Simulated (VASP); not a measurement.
# Cu (P6_3/mmc) in VASP: single point with r2SCAN

Aim: the single point of Cu with r2SCAN.

Program: VASP 6.6.1. These are calculated values, not measurements. Logs are shortened: lines on timing, memory, paths and dates and some standing lists are left out, and cuts for length are marked.

## (1) The cell of the first run

Symmetry: P6_3/mmc, No. 194, hexagonal system. Conventional cell: a = 2.531 Å, b = 2.531 Å, c = 8.262 Å, α = 90.00°, β = 90.00°, γ = 120.00°. Within 3.3 Å of Cu (site symmetry -3m) lie 12 Cu at 2.53 Å. Cu (site symmetry -6m2) has 12 Cu at 2.53 Å within 3.3 Å.

This isn't the form of Cu at room conditions, which is fcc.

## (2) Single point, r2SCAN

The input, POSCAR:

```
Cu
1.0
    2.5307640300      0.0000000000      0.0000000000
   -1.2653820100      2.1917059400      0.0000000000
    0.0000000000      0.0000000000      8.2618150800
Cu
4
Direct
    0.0000000000      0.0000000000      0.0000000000
    0.3333333296      0.6666666697      0.2500000000
    0.0000000000      0.0000000000      0.5000000000
    0.6666666704      0.3333333303      0.7500000000
```

The input, INCAR.step1:

```
SYSTEM = Cu
PREC = Accurate
ENCUT = 660
ISMEAR = 1
SIGMA = 0.15
LREAL = .False.
LASPH = .True.
NELM = 120
NBANDS = 30
GGA = PE
ALGO = Normal
EDIFF = 1E-5
LWAVE = .True.
LCHARG = .False.
GGA_COMPAT = .False.
```

The input, INCAR.step2:

```
SYSTEM = Cu
PREC = Accurate
ENCUT = 660
EDIFF = 1E-6
ISMEAR = 1
SIGMA = 0.15
LREAL = .False.
LASPH = .True.
NELM = 120
ALGO = Normal
ISIF = 2
LWAVE = .False.
LCHARG = .False.
METAGGA = R2SCAN
LMIXTAU = .True.
NBANDS = 30
ISTART = 1
GGA_COMPAT = .False.
```

The input, KPOINTS:

```
regular mesh
0
Gamma
  10 10 3
  0 0 0
```

Potentials or basis: VASP PAW PBE potentials, release 64 (Cu).

On the command line:

```
$ cat potpaw_PBE.64/Cu/POTCAR > POTCAR
$ cp INCAR.step1 INCAR
$ mpirun -np 1 vasp_std > vasp.out
$ cp INCAR.step2 INCAR
$ mpirun -np 1 vasp_std > vasp.out
```

OUTCAR:

```text
SYSTEM = Cu
   PREC = Accurate
   ENCUT = 660
   EDIFF = 1E-6
   ISMEAR = 1
   LREAL = .False.
   LASPH = .True.
   NELM = 120
   ISIF = 2
   METAGGA = R2SCAN
   ISTART = 1

 ion  position               nearest neighbor table
   1  0.000  0.000  0.000-   2 2.53   4 2.53   2 2.53   4 2.53   4 2.53   2 2.53
   2  0.333  0.667  0.250-   1 2.53   3 2.53   1 2.53   3 2.53   1 2.53   3 2.53
   3  0.000  0.000  0.500-   2 2.53   4 2.53   2 2.53   4 2.53   4 2.53   2 2.53
   4  0.667  0.333  0.750-   1 2.53   3 2.53   1 2.53   3 2.53   1 2.53   3 2.53

  LATTYP: Found a hexagonal cell.
 ALAT       =     2.5307640300
 C/A-ratio  =     3.2645537008

  Lattice vectors:

 A1 = (   2.5307640300,   0.0000000000,   0.0000000000)
 A2 = (  -1.2653820100,   2.1917059400,   0.0000000000)
 A3 = (   0.0000000000,   0.0000000000,   8.2618150800)

Analysis of symmetry for initial positions (statically):
=====================================================================
 Subroutine PRICEL returns:
 Original cell was already a primitive cell.

 Routine SETGRP: Setting up the symmetry group for a
 hexagonal supercell.

 Subroutine GETGRP returns: Found 24 space group operations
 (whereof 12 operations were pure point group operations)
 out of a pool of 24 trial point group operations.

The static configuration has the point symmetry D_3d.
 The point group associated with its full space group is D_6h.

Analysis of symmetry for dynamics (positions and initial velocities):
=====================================================================
 Subroutine PRICEL returns:
 Original cell was already a primitive cell.

 Routine SETGRP: Setting up the symmetry group for a
 hexagonal supercell.

 Subroutine GETGRP returns: Found 24 space group operations
 (whereof 12 operations were pure point group operations)
 out of a pool of 24 trial point group operations.

The dynamic configuration has the point symmetry D_3d.
 The point group associated with its full space group is D_6h.

 Subroutine INISYM returns: Found 24 space group operations
 (whereof 12 operations are pure point group operations),
 and found     1 'primitive' translations

----------------------------------------------------------------------------------------

                                     Primitive cell

  volume of cell :      45.8257

  direct lattice vectors                    reciprocal lattice vectors
     2.530764030  0.000000000  0.000000000     0.395137590  0.228132793  0.000000000
    -1.265382010  2.191705940  0.000000000     0.000000000  0.456265588  0.000000000
     0.000000000  0.000000000  8.261815080     0.000000000  0.000000000  0.121038778

  length of vectors
     2.530764030  2.530764027  8.261815080     0.456265588  0.456265588  0.121038778

  position of ions in fractional coordinates (direct lattice)
     0.000000000  0.000000000  0.000000000
     0.333333330  0.666666670  0.250000000
     0.000000000  0.000000000  0.500000000
     0.666666670  0.333333330  0.750000000

  ion indices of the primitive-cell ions
   primitive index   ion index
                 1           1
                 2           2
                 3           3
                 4           4

----------------------------------------------------------------------------------------

 KPOINTS: regular mesh

Automatic generation of k-mesh.
 Grid dimensions read from file:
 generate k-points for:   10   10    3

 Generating k-lattice:

  Cartesian coordinates                     Fractional coordinates (reciprocal lattice)
     0.039513759  0.022813279  0.000000000     0.100000000 -0.000000000  0.000000000
     0.000000000  0.045626559  0.000000000     0.000000000  0.100000000  0.000000000
     0.000000000  0.000000000  0.040346259     0.000000000  0.000000000  0.333333333

  Length of vectors
     0.045626559  0.045626559  0.040346259

  Shift w.r.t. Gamma in fractional coordinates (k-lattice)
     0.000000000  0.000000000  0.000000000

 Subroutine IBZKPT returns following result:
 ===========================================

 Found     28 irreducible k-points:

 Following reciprocal coordinates:
            Coordinates               Weight
  0.000000  0.000000  0.000000      1.000000
  0.100000  0.000000  0.000000      6.000000
  0.200000  0.000000  0.000000      6.000000
  0.300000  0.000000  0.000000      6.000000
  0.400000  0.000000  0.000000      6.000000
  0.500000  0.000000  0.000000      3.000000
[... 16 lines left out ...]
  0.300000  0.100000  0.333333     24.000000
  0.400000  0.100000  0.333333     24.000000
 [... further k-points ...]
   k-points           NKPTS =     28   k-points in BZ     NKDIM =     28   number of bands    NBANDS=     30
   number of dos      NEDOS =    301   number of ions     NIONS =      4
   total plane-waves  NPLWV =  40320
   dimension x,y,z NGX =    24 NGY =   24 NGZ =   70
   dimension x,y,z NGXF=    48 NGYF=   48 NGZF=  140
   ions per type =               4
   NGX,Y,Z   is equivalent  to a cutoff of  15.77, 15.77, 14.09 a.u.
   NGXF,Y,Z  is equivalent  to a cutoff of  31.53, 31.53, 28.17 a.u.
 SYSTEM =  Cu
   PREC   = accura    normal or accurate (medium, high low for compatibility)
   ISTART =      1    job   : 0-new  1-cont  2-samecut
   ICHARG =      0    charge: 1-file 2-atom 10-const
   ISPIN  =      1    spin polarized calculation?
   LNONCOLLINEAR =      F non collinear calculations
   LSORBIT =      F    spin-orbit coupling
   LASPH  =      T    aspherical Exc in radial PAW
   ENCUT  =  660.0 eV  48.51 Ry    6.96 a.u.   5.30  5.30 17.31*2*pi/ulx,y,z
   NELM   =    120;   NELMIN=  2; NELMDL=  0     # of ELM steps
   EDIFF  = 0.1E-05   stopping-criterion for ELM
   LREAL  =      F    real-space projection
   EDIFFG = 0.1E-04   stopping-criterion for IOM
   NSW    =      0    number of steps for IOM
   IBRION =     -1    ionic relax: 0-MD 1-quasi-New 2-CG
   NFREE  =      0    steps in history (QN), initial steepest desc. (CG)
   ISIF   =      2    stress and relaxation
   ISYM   =      2    0-nonsym 1-usesym 2-fastsym
   POTIM  = 0.5000    time-step for ionic-motion
   TEBEG  =    0.0;   TEEND  =   0.0 temperature during run
   PSTRESS=    0.0 pullay stress
   NELECT =      44.0000    total number of electrons
   NUPDOWN=      -1.0000    fix difference up-down
   EMIN   =  10.00;   EMAX   =-10.00  energy-range for DOS
   EFERMI =   0.00;   METHOD = LEGACY
   ISMEAR =     1;   SIGMA  =   0.15  broadening in eV -4-tet -1-fermi 0-gaus
   EFERMI_NEDOS =   21; number of points for ismear=-14 and -15
   IALGO  =     38    algorithm
   IMIX   =      4    mixing-type and parameters
     AMIX     =   0.40;   BMIX     =  1.00
     AMIX_MAG =   1.60;   BMIX_MAG =  1.00
  volume/ion in A,a.u.               =      11.46        77.31
  Fermi-wavevector in a.u.,A,eV,Ry     =   1.615062  3.052025 35.489789  2.608426
  Thomas-Fermi vector in A             =   2.709870
   LORBIT       =      0    0 simple, 1 ext, 2 COOP (PROOUT), +10 PAW based schemes
   METAGGA = R2SCAN    functional components
   LHFCALC =     F    Hartree Fock is set to
   AEXX    =    0.0000 exact exchange contribution
   IVDW    =     0    specifies the selected vdW correction
   LEPSILON=     F    determine dielectric tensor
   LRPA    =     F    only Hartree local field effects (RPA)
 non-spin polarized calculation
 Methfessel and Paxton  Order N= 1 SIGMA  =   0.15
  energy-cutoff  :      660.00
  volume of cell :       45.83
 maximum number of plane-waves:      1787
 NGX is ok and might be reduce to    24

 number of electron      43.9999994 magnetization

 Free energy of the ion-electron system (eV)
  ---------------------------------------------------
  ext. energy  EPLUGINS =         0.00000000
  ---------------------------------------------------
  free energy    TOTEN  =       -43.26433455 eV

  energy without entropy =      -43.26523443  energy(sigma->0) =      -43.26463451

 E-fermi :   7.7498     XC(G=0): -13.9494

 val. band max:        7.6915579715   @ k =   0.3000   0.0000   0.3333
 cond. band min:       7.8264800662   @ k =   0.4000   0.1000   0.3333
 fundamental gap:      0.1349220947
 Fermi energy:         7.7498237068

 k-point     1 :       0.0000    0.0000    0.0000
  band No.  band energies     occupation
      1      -2.1333      2.00000
      2       0.1091      2.00000
      3       0.1261      2.00000
      4       2.3649      2.00000
      5       4.2722      2.00000
      6       4.2783      2.00000
[... 22 lines left out ...]
     29      30.7088      0.00000
     30      31.1527      0.00000

 k-point     2 :       0.1000    0.0000    0.0000
  band No.  band energies     occupation
      1      -1.7911      2.00000
      2       0.4117      2.00000
      3       0.4280      2.00000
      4       2.5598      2.00000
      5       4.1250      2.00000
      6       4.1936      2.00000
[... 22 lines left out ...]
     29      28.1253      0.00000
     30      28.1300      0.00000

 k-point     3 :       0.2000    0.0000    0.0000
  band No.  band energies     occupation
      1      -0.8007      2.00000
      2       1.2289      2.00000
      3       1.2428      2.00000
      4       3.0094      2.00000
      5       3.8906      2.00000
      6       3.9904      2.00000
[... 22 lines left out ...]
     29      23.3853      0.00000
     30      23.5522      0.00000

 k-point     4 :       0.3000    0.0000    0.0000
  band No.  band energies     occupation
      1       0.6776      2.00000
      2       2.1363      2.00000
      3       2.1496      2.00000
      4       3.2187      2.00000
      5       3.6175      2.00000
      6       3.7688      2.00000
[... 616 lines left out ...]
     29      22.0923      0.00000
     30      22.6869      0.00000

 k-point    23 :       0.3000    0.1000    0.3333
  band No.  band energies     occupation
      1       1.7889      2.00000
      2       2.1316      2.00000
      3       2.9180      2.00000
      4       3.2241      2.00000
      5       3.3859      2.00000
      6       3.5281      2.00000
[... 22 lines left out ...]
     29      20.4399      0.00000
     30      20.6843      0.00000

 k-point    24 :       0.4000    0.1000    0.3333
  band No.  band energies     occupation
      1       2.5729      2.00000
      2       2.6914      2.00000
      3       2.8538      2.00000
      4       3.0430      2.00000
      5       3.2771      2.00000
      6       3.3784      2.00000
[... 22 lines left out ...]
     29      19.4914      0.00000
     30      20.0122      0.00000

 [... further k-points ...]

------------------------ aborting loop because EDIFF is reached ----------------------------------------

  FORCE on cell =-STRESS in cart. coord.  units (eV):
  Direction    XX          YY          ZZ          XY          YZ          ZX
  --------------------------------------------------------------------------------------
  -------------------------------------------------------------------------------------
  Total        0.2703240      0.2703240     -0.1187839      0.0000000      0.0000000     -0.0000000
  in kB        9.4511742      9.4511742     -4.1529706      0.0000000      0.0000000     -0.0000000
  external PRESSURE =       4.9164593 kB  Pullay stress =       0.0000000 kB

 VOLUME and BASIS-vectors are now :
 -----------------------------------------------------------------------------
  energy-cutoff  :      660.00
  volume of cell :       45.83
      direct lattice vectors                 reciprocal lattice vectors
     2.530764030  0.000000000  0.000000000     0.395137590  0.228132793  0.000000000
    -1.265382010  2.191705940  0.000000000     0.000000000  0.456265588  0.000000000
     0.000000000  0.000000000  8.261815080     0.000000000  0.000000000  0.121038778

 POSITION                                       TOTAL-FORCE (eV/Angst)
 -----------------------------------------------------------------------------------
      0.00000      0.00000      0.00000         0.000000      0.000000      0.000000
     -0.00000      1.46114      2.06545         0.000000     -0.000000      0.000000
      0.00000      0.00000      4.13091         0.000000      0.000000      0.000000
      1.26538      0.73057      6.19636        -0.000000      0.000000     -0.000000
 -----------------------------------------------------------------------------------
    total drift:                               -0.000000      0.000000      0.000000

  FREE ENERGIE OF THE ION-ELECTRON SYSTEM (eV)
  ---------------------------------------------------
  free  energy   TOTEN  =       -43.2643345547 eV

  energy  without entropy=      -43.2652344318  energy(sigma->0) =      -43.26463451
```

It took 3.9 min on 1 thread of AMD EPYC 7R13 (Zen 3), shared host; peak memory 0.18 GiB.

What came out:

```yaml
Free_energy: -43.2643 eV
Pressure: 0.5 GPa
Band_gap_on_the_k_mesh: zero (bands 22 and 23 overlap by 5.06 eV)
```

Stress tensor (GPa, compression positive):
```
 0.95  0.00  0.00
 0.00  0.95  0.00
 0.00  0.00 -0.42
```

Levels at points of the mesh, in eV from the Fermi level:
| k point | band 19 | band 20 | band 21 | band 22 | band 23 | band 24 | band 25 | band 26 | band 27 | band 28 |
| --- | --- | --- | --- | --- | --- | --- | --- | --- | --- | --- |
| (0.00, 0.00, 0.00) | -2.24 | -2.08 | -2.08 | -1.77 | -1.77 | -1.10 | 4.16 | 13.29 | 13.29 | 22.26 |
| (0.50, 0.00, 0.00) | -1.62 | -1.60 | -0.67 | 0.43 | 1.05 | 1.69 | 5.01 | 5.03 | 9.04 | 9.52 |

Caveat: the PAW data sets were made with another functional, which shifts forces and pressure a little.

The gap in the log of VASP goes by the Fermi energy; the results here count the filled bands.